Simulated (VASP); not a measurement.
H4C2O, 35 atoms in the cell. The cell holds a disordered packing, 35 atoms: a = 8.662 Å, b = 8.662 Å, c = 8.662 Å, α = 90.00°, β = 90.00°, γ = 90.00°. 

```yaml
Program: VASP 6.6.1
Task: single point
Functional: PBE
Dispersion: D3(BJ)
Potentials_or_basis: VASP PAW PBE potentials, release 64 (C, H, O)
Cutoff: 520 eV
k_mesh: 1 × 1 × 1
Occupations: fermi-dirac, width 0.05 eV
Spin: no spin polarisation
Dipole_correction: no
Further_INCAR_settings: LREAL = Auto; ALGO = Normal; EDIFF = 1e-06; NBANDS = 68
```

Potentials or basis: VASP PAW PBE potentials, release 64 (C, H, O).

Run with:

```bash
$ cat potpaw_PBE.64/C/POTCAR potpaw_PBE.64/H/POTCAR potpaw_PBE.64/O/POTCAR > POTCAR
$ mpirun -np 1 vasp_gam > vasp.out
```

Hardware: 1 thread of Intel Xeon 8481C, with other jobs on the host.

Problem. Estimate the wall time of this run.

Solution. Wall time 75 s on 1 thread of Intel Xeon 8481C, on a shared host, peak memory 0.52 GiB. Counts: scf iterations 17, k points 1.
